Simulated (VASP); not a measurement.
Write the native input for VASP 6.6.1 that does the following.

| Item | Value |
| --- | --- |
| Task | single point |
| Functional | PBE |
| Potentials or basis | VASP PAW PBE potentials, release 64 (P, Ga_d, As) |
| Cutoff | 520 eV |
| k mesh | 6 × 6 × 2 |
| Occupations | gaussian, width 0.01 eV |
| Spin | no spin polarisation |
| Dipole correction | no |
| Further INCAR settings | ALGO = Normal; EDIFF = 1e-07; NBANDS = 46 |

The structure of Ga2AsP lies in POSCAR:

```
Ga2AsP
1.0
    4.0184038416      0.0000000000      0.0000000000
    0.0000000000      4.0184038416      0.0000000000
    0.0000000000      0.0000000000     11.3430930688
P Ga As
2 4 2
Direct
    0.5000000000      0.0000000000      0.1203587626
    0.0000000000      0.5000000000      0.8796412374
    0.5000000000      0.5000000000      0.0000000000
    0.0000000000      0.0000000000      0.7593580544
    0.5000000000      0.5000000000      0.5000000000
    0.0000000000      0.0000000000      0.2406419456
    0.5000000000      0.0000000000      0.6296054517
    0.0000000000      0.5000000000      0.3703945483
```

These files were run (other wordings do the same):

INCAR

```
SYSTEM = Ga2AsP
PREC     = Accurate       ! precision mode
ENCUT    = 520            ! plane-wave cutoff, eV
EDIFF    = 1E-7           ! SCF threshold, eV
ISMEAR   = 0              ! smearing method
SIGMA    = 0.01           ! smearing width, eV
LREAL    = .FALSE.        ! projectors in reciprocal space
LASPH    = .TRUE.         ! aspherical terms in the spheres
NELM     = 60             ! most SCF steps
ALGO     = Normal         ! electronic algorithm
ISIF     = 2              ! what is computed and relaxed
LWAVE    = .FALSE.        ! write WAVECAR
LCHARG   = .TRUE.         ! write CHGCAR
GGA      = PE             ! functional
LELF     = .TRUE.         ! ELF
LVHAR    = .TRUE.       
NBANDS   = 46             ! bands
```

KPOINTS

```
regular mesh
0
G
  6 6 2
  0 0 0
```

Potentials or basis: VASP PAW PBE potentials, release 64 (P, Ga_d, As).

Run with:

```sh
$ cat potpaw_PBE.64/P/POTCAR potpaw_PBE.64/Ga_d/POTCAR potpaw_PBE.64/As/POTCAR > POTCAR
$ mpirun -np 1 vasp_std > vasp.out
```

Results of the run:

```json
{
  "Pressure": "-1.8 GPa",
  "Largest force": "0.005 eV/Å",
  "Band gap on the k mesh": "0.58 eV"
}
```

Wall time 100 s on 1 thread of Intel(R) Xeon(R) 6975P-C (Granite Rapids), with other jobs on the host, peak memory 0.33 GiB.
